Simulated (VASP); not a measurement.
Set up this calculation in VASP 6.6.1, as the native input.

```
Task                   : relaxation of cell and atoms
Functional             : r2SCAN
Dispersion             : rVV10
Potentials or basis    : VASP PAW PBE potentials, release 64 (Lu)
Cutoff                 : 600 eV
k mesh                 : 9 × 9 × 5
Occupations            : fermi-dirac, width 0.05 eV
Spin                   : no spin polarisation
Dipole correction      : no
Further INCAR settings : ALGO = Normal; EDIFF = 1e-07; IBRION = 2; EDIFFG = -0.01; NSW = 60; ISIF = 3
```

Crystal: Lu.

```
CELL_PARAMETERS angstrom
3.50310 0.00000 0.00000
-1.75155 3.03377 0.00000
0.00000 0.00000 5.55090
ATOMIC_POSITIONS crystal
Lu 0.66667 0.33333 0.75000
Lu 0.33333 0.66667 0.25000
```

These files were run (other wordings do the same):

POSCAR

```
Lu
1.0
    3.5031000000      0.0000000000      0.0000000000
   -1.7515500000      3.0337735920      0.0000000000
    0.0000000000      0.0000000000      5.5509000000
Lu
2
Direct
    0.6666666667      0.3333333333      0.7500000000
    0.3333333333      0.6666666667      0.2500000000
```

INCAR.step1

```
ALGO = Normal
EDIFF = 1E-4
ENCUT = 600
GGA = PE
ISMEAR = -1
LASPH = True
LCHARG = False
LREAL = False
LWAVE = True
NELM = 100
PREC = Accurate
SIGMA = 0.05
```

INCAR.step2

```
ALGO = Normal
BPARAM = 11.95
CPARAM = 0.0093
EDIFF = 1E-7
EDIFFG = -0.01
ENCUT = 600
IBRION = 2
ISIF = 3
ISMEAR = -1
ISTART = 1
IVDW_NL = 2
LASPH = True
LCHARG = False
LMIXTAU = True
LREAL = False
LUSE_VDW = True
LWAVE = False
METAGGA = R2SCAN
NELM = 100
NSW = 60
PREC = Accurate
SIGMA = 0.05
```

KPOINTS

```
k-points
0
Gamma
  9 9 5
```

Potentials or basis: VASP PAW PBE potentials, release 64 (Lu).

Run with:

```console
$ cat potpaw_PBE.64/Lu/POTCAR > POTCAR
$ cp INCAR.step1 INCAR
$ mpirun -np 1 vasp_std > vasp.out
$ cp INCAR.step2 INCAR
$ mpirun -np 1 vasp_std > vasp.out
```

It gave:

The relaxed volume is 28.79 Å³/atom and the relaxed cell is a = 3.493 Å, b = 3.493 Å, c = 5.448 Å, α = 90.00°, β = 90.00°, γ = 120.00°. The space group after relaxing (to 0.1 Å) is P6_3/mmc (No. 194) and the energy gained by relaxing is 2.5 meV/atom. The ionic steps are 6 and the pressure after relaxing is 0.0 GPa. The band gap on the k mesh is zero (bands 25 and 26 overlap by 1.65 eV).

Caveat: the PAW data sets were made with another functional, which shifts forces and pressure a little; spin-orbit coupling is left out, which moves the levels of the heavy elements.

It took 30 min on 1 thread of Intel(R) Xeon(R) Platinum 8488C (Sapphire Rapids), on a shared host, peak memory 0.37 GiB.
